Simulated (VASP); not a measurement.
Input of a VASP 6.6.1 run:

The input POSCAR:

```
B
1.0
    2.4494057263      1.4141650555      4.1712016533
   -2.4494057263      1.4141650555      4.1712016533
    0.0000000000     -2.8283301109      4.1712016533
B
12
Direct
    0.0098644462      0.6544314414      0.0098644462
    0.0098644462      0.0098644462      0.6544314414
    0.6544314414      0.0098644462      0.0098644462
    0.3455685586      0.9901355538      0.9901355538
    0.9901355538      0.3455685586      0.9901355538
    0.9901355538      0.9901355538      0.3455685586
    0.2204984653      0.6317585049      0.2204984653
    0.2204984653      0.2204984653      0.6317585049
    0.6317585049      0.2204984653      0.2204984653
    0.3682414951      0.7795015347      0.7795015347
    0.7795015347      0.3682414951      0.7795015347
    0.7795015347      0.7795015347      0.3682414951
```

INCAR.step1

```
ALGO = Normal
EDIFF = 1E-5
ENCUT = 520
GGA = PE
ISIF = 2
ISMEAR = 0
KPAR = 4
LASPH = True
LCHARG = False
LREAL = False
LWAVE = True
NBANDS = 30
NELM = 60
PREC = Accurate
SIGMA = 0.01
```

File INCAR.step2:

```
AEXX = 0.25
ALGO = Normal
EDIFF = 1E-6
ENCUT = 520
GGA = PE
ISIF = 2
ISMEAR = 0
ISTART = 1
KPAR = 4
LASPH = True
LCHARG = False
LHFCALC = True
LREAL = False
LWAVE = False
NBANDS = 30
NELM = 60
PREC = Accurate
PRECFOCK = Fast
SIGMA = 0.01
```

Contents of KPOINTS:

```
k-points
0
Gamma
  4 4 4
```

Potentials or basis: VASP PAW PBE potentials, release 64 (B).

Command:

```sh
$ cat potpaw_PBE.64/B/POTCAR > POTCAR
$ cp INCAR.step1 INCAR
$ mpirun -np 4 vasp_std > vasp.out
$ cp INCAR.step2 INCAR
$ mpirun -np 4 vasp_std > vasp.out
```

(1) Estimate the largest force.

(2) Predict the pressure.

Answers

(1) 0.052 eV/Å.

(2) -2.3 GPa.

Caveat: the PAW data sets were made with another functional, which shifts forces and pressure a little.

Cost: the PBE0 single point behind this (12 atoms in its input) took 8.8 min of wall time on 4 MPI ranks of AMD EPYC 7R13 (Zen 3). The host was shared with other jobs.
